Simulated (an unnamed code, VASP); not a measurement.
**One calculation of MnS, two programs**

The input INCAR:

```
SYSTEM = MnS
  PREC = Accurate
  ENCUT = 500
  EDIFF = 1E-6
  ISMEAR = 0
  SIGMA = 0.05
  LREAL = .FALSE.
  LASPH = .TRUE.
  NELM = 200
  ALGO = Normal
  ISIF = 2
  LWAVE = .FALSE.
  LCHARG = .FALSE.
  ISPIN = 2
  MAGMOM = 4.1 0
  LORBIT = 11
  LMAXMIX = 4
  GGA = B5
  ALDAX = 1.0
  AGGAX = 1.0
  AGGAC = 1.0
  ALDAC = 0.0
  IVDW = 12
  VDW_S6 = 1.0
  VDW_S8 = 2.6996
  VDW_A1 = 0.4298
  VDW_A2 = 4.2359
  NBANDS = 20
  GGA_COMPAT = .FALSE.
```

The input KPOINTS:

```
Automatic mesh
0
G
  8 8 8
  0 0 0
```

File POSCAR:

```
MnS
1.0
    0.0000000000      2.5237008008      2.5237008008
    2.5237008008      0.0000000000      2.5237008008
    2.5237008008      2.5237008008      0.0000000000
Mn S
1 1
Direct
    0.0000000000      0.0000000000      0.0000000000
    0.5000000000      0.5000000000      0.5000000000
```

Input for the unnamed code:

```yaml
crystal:
  lattice:
    - [0.0, 2.5237008008, 2.5237008008]
    - [2.5237008008, 0.0, 2.5237008008]
    - [2.5237008008, 2.5237008008, 0.0]
  atoms:
    - { symbol: Mn, position: [0.0, 0.0, 0.0], spin: 4.1 }
    - { symbol: S, position: [0.5, 0.5, 0.5] }
basis:
  ecutwfc: 420
  ecutrho_ratio: 4
kpoints:
  mp_grid: { grid: [8, 8, 8] }
hamiltonian:
  xc: blyp
  dispersion: d3bj
scf:
  occupations: { method: gaussian, width: 0.05 }
output:
  forces: true
  stress: true
  eigenvalues: true
  populations: true
magnetization:
  spin_polarized: true
```

Alike in both runs: task single point; functional BLYP; dispersion D3(BJ); k mesh 8 × 8 × 8; occupations gaussian, width 0.05 eV; collinear spin.

```csv
,VASP,unnamed code
version,VASP 6.6.1,unnamed code
potentials or method,"VASP PAW PBE potentials, release 64 (Mn_pv, S)","scalar-relativistic, plane waves, PAW"
plane-wave cutoff (eV),500,420
valence electrons in the cell,19,21
```

The unnamed code gave:

| Item | Value |
| --- | --- |
| gap on the k mesh at the Fermi level (eV) | none |
| pressure (GPa) | -3.8 |
| net moment per atom (μB) | 2.14 |
| size of the moment on the site where the two differ most (μB) | 3.84 |

Question: Estimate VASP's values.

Answer: gap on the k mesh at the Fermi level (eV): none; pressure (GPa): -3.9; net moment per atom (μB): 2.13; size of the moment on the site where the two differ most (μB): 3.91.

VASP's potentials were made for PBE, not for BLYP. Site moments also hang on the region over which each program counts them. A gap of «none» marks a metal or a gap that the smearing closes. VASP's potentials hold 19 valence electrons a cell and the unnamed code's 21, so a difference there can come from the potentials and not from the codes. The unnamed code's warnings: dispersion switch in reach.

Cost of the runs:

- unnamed code: 1.7 s of wall time on 4 threads of an Arm Neoverse V2, started by `dft run input.yaml --threads 4 --pin off --max-ram 8192MiB --backend cpu --events-out ev --progress --plain --runs-dir out`.

Each time is that of a single run on a host shared with other jobs, which can slow it. A time includes anything else that the run computed. The unnamed code was a development build.
